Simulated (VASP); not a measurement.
**Cs3N: single point with PBE**

The system is Cs3N.

```
Cs N
1.0
     6.06870    0.00000    0.00000
     0.00000    6.06870    0.00000
     0.00000    0.00000    6.06870
Cs N
3 1
Cartesian
  0.0000 3.0343 3.0343
  3.0343 0.0000 3.0343
  3.0343 3.0343 0.0000
  3.0343 3.0343 3.0343
```

The cell was generated, and may not be a known phase.

```yaml
Program: VASP 6.6.1
Task: single point
Functional: PBE
Potentials_or_basis: VASP PAW PBE potentials, release 64 (Cs_sv, N)
Cutoff: 600 eV
k_mesh: 3 × 3 × 3
Occupations: gaussian, width 0.15 eV
Spin: no spin polarisation
Dipole_correction: no
Further_INCAR_settings: ALGO = Normal; EDIFF = 1e-06; NBANDS = 24
```

```yaml
Pressure: 0.5 GPa
Band_gap_on_the_k_mesh: zero (bands 16 and 17 overlap by 0.11 eV)
```

Levels at points of the mesh, in eV from the Fermi level:
| k point | band 11 | band 12 | band 13 | band 14 | band 15 | band 16 | band 17 | band 18 | band 19 | band 20 |
| --- | --- | --- | --- | --- | --- | --- | --- | --- | --- | --- |
| (0.00, 0.00, 0.00) | -9.31 | -9.31 | -9.31 | -1.22 | 0.12 | 0.12 | 0.12 | 1.02 | 1.02 | 1.94 |

It took 62 s on 1 thread of Intel Xeon 8259CL (shared host), peak memory 0.32 GiB.

Caveat: semilocal functionals underestimate gaps, and a narrow one can read as zero; spin-orbit coupling is left out, which moves the levels of the heavy elements.
